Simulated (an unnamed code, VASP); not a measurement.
One calculation of InSe2, two programs

```
In Se
1.0
     3.86073    0.00000    0.00000
     0.00000    3.86073    0.00000
     0.00000    0.00000    9.55184
In Se
2 4
Direct
  0.00000 0.50000 0.70409
  0.50000 0.00000 0.29591
  0.00000 0.50000 0.36368
  0.50000 0.00000 0.63632
  0.00000 0.00000 0.00000
  0.50000 0.50000 0.00000
```

Alike in both runs: functional r2SCAN; k mesh 10 × 10 × 4; occupations gaussian, width 0.1 eV; no spin polarisation.

The unnamed code relaxed the structure, and its values are those at the end. VASP's run is a single point on that final structure, the one shown.

|  | VASP | unnamed code |
| --- | --- | --- |
| version | VASP 6.6.1 | unnamed code |
| potentials or method | VASP PAW PBE potentials, release 64 (In_d, Se) | scalar-relativistic, plane waves, PAW |
| plane-wave cutoff (eV) | 520 | 500 |
| valence electrons in the cell | 50 | 90 |

|  | VASP | unnamed code | unnamed code less VASP |
| --- | --- | --- | --- |
| gap on the k mesh at the Fermi level (eV) | none | none | - |
| pressure (GPa) | 0.0 | 0.0 | -0.03 |

VASP's potentials were made for PBE, not for r2SCAN. A gap of «none» marks a metal or a gap that the smearing closes. VASP's potentials hold 50 valence electrons a cell and the unnamed code's 90, so a difference there can come from the potentials and not from the codes.

Time and hardware:

|  | unnamed code | VASP |
| --- | --- | --- |
| wall time | 5.8 min | not given |
| run on | 1 thread | 1 core |
| processor | Intel Xeon at 2.7 GHz | virtual AMD Turin |
| launch command | `dft run input.yaml --threads 1 --pin off --max-ram 2560MiB --backend cpu --events-out ev --progress --plain --runs-dir out` | `mpirun -np 1 vasp_std > vasp.out` |

Each time is that of a single run on a host shared with other jobs, which can slow it. The unnamed code's time covers its whole relaxation, of 7 steps. The unnamed code was a development build.
